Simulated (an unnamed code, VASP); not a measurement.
## Two plane-wave programs on BN

The input INCAR:

```
PREC = Accurate
ENCUT = 520
EDIFF = 1E-6
ISMEAR = 0
SIGMA = 0.02
LREAL = False
LASPH = True
NELM = 120
ALGO = Normal
ISIF = 2
LWAVE = False
LCHARG = False
LDIPOL = True
IDIPOL = 3
DIPOL = 0.5 0.5 0.500
GGA = PE
IVDW = 12
NBANDS = 11
GGA_COMPAT = False
NELMDL = -8
```

Contents of KPOINTS:

```
Automatic mesh
0
Gamma
  12 12 1
```

File POSCAR:

```
BN
1.0
    2.5140000000      0.0000000000      0.0000000000
   -1.2570000000      2.1771878651      0.0000000000
    0.0000000000      0.0000000000     28.0000000000
B N
1 1
Direct
    0.3333333333      0.6666666667      0.5127500000
    0.6666666667      0.3333333333      0.4872500000
```

Input for the unnamed code:

```yaml
crystal:
  lattice:
    - [2.514, 0.0, 0.0]
    - [-1.257, 2.1771878651, 0.0]
    - [0.0, 0.0, 28.0]
  atoms:
    - { symbol: B, position: [0.3333333333, 0.6666666667, 0.51275] }
    - { symbol: "N", position: [0.6666666667, 0.3333333333, 0.48725] }
  periodic: [true, true, false]
basis:
  ecutwfc: 420
kpoints:
  mp_grid: { grid: [12, 12, 1] }
hamiltonian:
  xc: pbe
  pseudopotentials: { kind: paw, paw: { folder: soft_1 } }
  dispersion: d3bj
scf:
  occupations: { method: gaussian, width: 0.02 }
output:
  forces: true
  stress: true
  eigenvalues: true
  write_density: true
  write_potential: true
  elf: true
  volumetric_format: npy
```

Alike in both runs: task single point; functional PBE; dispersion D3(BJ); k mesh 12 × 12 × 1; occupations gaussian, width 0.02 eV; no spin polarisation.

```csv
,VASP,unnamed code
version,VASP 6.6.1,unnamed code
potentials or method,"VASP PAW PBE potentials, release 64 (B, N), cutoff 520 eV","scalar-relativistic, plane waves, PAW"
valence electrons in the cell,8,8
```

The unnamed code gave:

| Quantity | Value |
| --- | --- |
| gap on the k mesh at the Fermi level (eV) | none |
| rms of the force components (eV/Å) | 5.679 |

Task: Estimate VASP's values.

Result: gap on the k mesh at the Fermi level (eV): none; rms of the force components (eV/Å): 5.673.

Atom by atom the forces differ by 0.005 eV/Å (rms over components). A gap of «none» marks a metal or a gap that the smearing closes. The unnamed code's warnings: xc potential rough in thin density.

How long it took:

- unnamed code: 6.1 s of wall time on 1 thread of an Arm Neoverse V2, started by `dft run input.yaml --threads 1 --pin off --max-ram 3072MiB --backend cpu --events-out ev --progress --plain --runs-dir out`.

Each time is that of a single run on a shared host, so it is rough. A time includes anything else that the run computed. The unnamed code was a development build.
